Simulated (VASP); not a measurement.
Crystal: BP4.

```
B P
1.0
     3.65897    0.00000    0.00000
    -1.82948    3.16876    0.00000
     0.00000    0.00000    8.94674
B P
1 4
Direct
  0.66667 0.33333 0.50000
  0.33333 0.66667 0.12663
  0.33333 0.66667 0.87337
  0.00000 0.00000 0.50000
  0.66667 0.33333 0.00000
```

The cell was generated, and may not be a known phase.

```yaml
Program: VASP 6.6.1
Task: relaxation of cell and atoms
Functional: PBE
Potentials_or_basis: VASP PAW PBE potentials, release 64 (B_h, P)
Cutoff: 1230 eV
k_mesh: 6 × 6 × 2
Occupations: gaussian, width 0.1 eV
Spin: no spin polarisation
```

At the start: pressure -7.4 GPa; volume 20.75 Å³/atom.

Q: Where does the relaxation end?

A: Over 23 steps the energy falls by 246.0 meV/atom and the volume is 18.19 Å³/atom (-12.3 %); space group P-6m2 (No. 187, to 0.1 Å) before and after.

The path:
| step | energy change (eV) | largest force (eV/Å) | pressure (GPa) | volume (Å³) |
| --- | --- | --- | --- | --- |
| 1 | 0.0000 | 0.3317 | -7.36 | 103.73 |
| 2 | -0.5032 | 2.0876 | 2.78 | 89.95 |
| 3 | -0.5069 | 1.9620 | 1.76 | 90.85 |
| 4 | -0.8122 | 1.4395 | 5.23 | 85.66 |
| 5 | -0.8443 | 1.8834 | 6.87 | 84.34 |
| 6 | -0.8704 | 1.7021 | 10.84 | 81.66 |
| 7 | -1.1487 | 0.5272 | 5.38 | 84.71 |
| 8 | -1.2017 | 0.0741 | 2.53 | 86.27 |
| 9 | -1.2027 | 0.0368 | 2.01 | 86.59 |
| 10 | -1.2027 | 0.0046 | 2.17 | 86.49 |
| 11 | -1.2193 | 0.0062 | 1.13 | 87.43 |
| 12 | -1.2230 | 0.0071 | 0.43 | 88.11 |
| 13 | -1.2230 | 0.0109 | 0.36 | 88.19 |
| 14 | -1.2230 | 0.0128 | 0.32 | 88.23 |
| 15 | -1.2237 | 0.0359 | 0.16 | 88.43 |
| 16 | -1.2245 | 0.0978 | -0.23 | 88.95 |
| 17 | -1.2250 | 0.0941 | -0.15 | 89.00 |
| 18 | -1.2257 | 0.0858 | 0.04 | 89.11 |
| 19 | -1.2251 | 0.0736 | 0.44 | 89.32 |
| 20 | -1.2258 | 0.0815 | 0.15 | 89.17 |
| 21 | -1.2265 | 0.0723 | 0.14 | 89.35 |
| 22 | -1.2281 | 0.0455 | 0.13 | 89.88 |
| 23 | -1.2299 | 0.0051 | 0.13 | 90.94 |

Final structure:
```cif
data_structure
_symmetry_space_group_name_H-M 'P 1'
_symmetry_Int_Tables_number 1
_cell_length_a 3.1954
_cell_length_b 3.1954
_cell_length_c 10.2844
_cell_angle_alpha 90.000
_cell_angle_beta 90.000
_cell_angle_gamma 120.000
_cell_volume 90.94
loop_
_atom_site_label
_atom_site_type_symbol
_atom_site_fract_x
_atom_site_fract_y
_atom_site_fract_z
_atom_site_occupancy
B1 B 0.66667 0.33333 0.50000 1
P1 P 0.33333 0.66667 0.14737 1
P2 P 0.33333 0.66667 0.85263 1
P3 P 0.00000 0.00000 0.50000 1
P4 P 0.66667 0.33333 0.00000 1
```

Caveat: this functional lacks dispersion, which binds layers or chains, so the pressure and a relaxed spacing across them are unreliable; an odd number of electrons without spin polarisation forces a metal; a magnetic or distorted state may lie lower.

Cost: the PBE cell relaxation behind this (5 atoms in its input) took 22 min (wall time) on one MPI rank of Intel Xeon Platinum 8259CL (Skylake/Cascade Lake). Command: `mpirun -np 1 vasp_std > vasp.out`. The host was shared with other jobs, which can slow a run.
